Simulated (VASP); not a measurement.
Crystal: Zn2S.

```xyz
9
Lattice="6.3149 0.0000 0.0000 -3.1575 5.4689 0.0000 0.0000 0.0000 3.6931" Properties=species:S:1:pos:R:3 pbc="T T T"
Zn    1.6167    0.0000    0.0000
Zn    2.3491    4.0688    0.0000
Zn   -0.8083    1.4001    0.0000
Zn    3.7195    0.0000    1.8466
Zn    1.2977    2.2477    1.8466
Zn   -1.8598    3.2212    1.8466
S     0.0000    3.6459    0.0000
S     3.1575    1.8230    0.0000
S     0.0000    0.0000    1.8466
```

```yaml
Program: VASP 6.6.1
Task: relaxation of cell and atoms
Functional: PBE
Potentials_or_basis: VASP PAW PBE potentials, release 64 (Zn, S)
Cutoff: 500 eV
k_mesh: 3 × 3 × 6
Occupations: gaussian, width 0.1 eV
Spin: no spin polarisation
```

At the start: pressure 21.9 GPa; volume 14.17 Å³/atom.

Task: How do energy, volume and symmetry change on relaxing?

Result: Over 20 steps the energy falls by 218.8 meV/atom and the volume is 17.66 Å³/atom (+24.6 %); space group P-62m (No. 189, to 0.1 Å) before and after.

Step by step:
```tsv
step	energy change (eV)	largest force (eV/Å)	pressure (GPa)	volume (Å³)
1	0.0000	0.2627	21.91	127.54
2	-1.8310	0.3044	-1.84	166.76
3	-1.8627	0.2931	0.09	160.57
4	-1.8630	0.2946	-0.15	161.28
5	-1.8798	0.2420	-0.12	161.23
6	-1.9149	0.0891	-0.01	161.08
7	-1.9177	0.1874	0.40	160.71
8	-1.9258	0.0860	0.22	160.88
9	-1.9262	0.0573	0.18	160.92
10	-1.9343	0.0322	-0.27	161.88
11	-1.9380	0.0201	-1.56	164.68
12	-1.9417	0.0266	-0.91	163.23
13	-1.9447	0.0281	-0.90	163.10
14	-1.9524	0.0308	-0.93	162.73
15	-1.9590	0.0273	-0.97	161.92
16	-1.9647	0.0339	-0.59	160.72
17	-1.9679	0.0425	-0.10	159.21
18	-1.9680	0.0442	0.00	158.92
19	-1.9683	0.0424	-0.01	158.92
20	-1.9689	0.0372	0.00	158.91
```

Final structure:
```cif
data_structure
_symmetry_space_group_name_H-M 'P 1'
_symmetry_Int_Tables_number 1
_cell_length_a 7.0777
_cell_length_b 7.0777
_cell_length_c 3.6629
_cell_angle_alpha 90.000
_cell_angle_beta 90.000
_cell_angle_gamma 120.000
_cell_volume 158.91
loop_
_atom_site_label
_atom_site_type_symbol
_atom_site_fract_x
_atom_site_fract_y
_atom_site_fract_z
_atom_site_occupancy
Zn1 Zn 0.27265 0.00000 0.00000 1
Zn2 Zn 0.72735 0.72735 0.00000 1
Zn3 Zn 0.00000 0.27265 0.00000 1
Zn4 Zn 0.58099 0.00000 0.50000 1
Zn5 Zn 0.41901 0.41901 0.50000 1
Zn6 Zn 0.00000 0.58099 0.50000 1
S1 S 0.33333 0.66667 0.00000 1
S2 S 0.66667 0.33333 0.00000 1
S3 S 0.00000 0.00000 0.50000 1
```

Caveat: the k points lie up to 0.34 Å⁻¹ apart in the final cell, too coarse for converged energies and pressures of a metal; the volume moved by over 15 % at a fixed basis, so the end points are rough.

The PBE cell relaxation behind this (9 atoms in its input) took 30 min on one MPI rank of Intel Xeon 8259CL. Launch command: `mpirun -np 1 vasp_std > vasp.out`. The host was shared with other jobs, which can slow a run.
